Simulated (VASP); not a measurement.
Crystal: Fe.

```xyz
2
Lattice="0.0000 2.3755 2.3755 2.3755 0.0000 2.3755 2.3755 2.3755 0.0000" Properties=species:S:1:pos:R:3 pbc="T T T"
Fe    2.3755    2.3755    2.3755
Fe    3.5633    3.5633    3.5633
```

This isn't the form of Fe at room conditions, which is bcc.

```yaml
Program: VASP 6.6.1
Task: relaxation of cell and atoms
Functional: PBEsol
Potentials_or_basis: VASP PAW PBE potentials, release 64 (Fe_sv)
Cutoff: 690 eV
k_mesh: 6 × 6 × 6
Occupations: gaussian, width 0.1 eV
Spin: no spin polarisation
```

At the start: pressure 5.2 GPa; volume 13.41 Å³/atom.

**Question.** How do energy, volume and symmetry change on relaxing?

**Answer.** Over 3 steps the energy falls by 5.6 meV/atom and the volume is 13.77 Å³/atom (+2.7 %); space group Fd-3m (No. 227, to 0.1 Å) before and after.

Step by step:
```
step  energy change (eV)  largest force (eV/Å)  pressure (GPa)  volume (Å³)
   1              0.0000                0.0000            5.17        26.81
   2              0.0085                0.0000           -6.14        28.53
   3             -0.0113                0.0000           -0.05        27.53
```

Final structure:
```xyz
2
Lattice="0.0000 2.3966 2.3966 2.3966 0.0000 2.3966 2.3966 2.3966 0.0000" Properties=species:S:1:pos:R:3 pbc="T T T"
Fe    2.3966    2.3966    2.3966
Fe    3.5950    3.5950    3.5950
```

Caveat: the k points lie up to 0.38 Å⁻¹ apart in the final cell, too coarse for converged energies and pressures of a metal; the PAW data sets were made with another functional, which shifts forces and pressure a little; the run has no spin polarisation.

Time and hardware: the PBEsol cell relaxation behind this (2 atoms in its input) took 32 s (wall time) on one MPI rank of Intel Xeon Platinum 8375C (Ice Lake). The command was `mpirun -np 1 vasp_std > vasp.out`. The host was shared with other jobs.
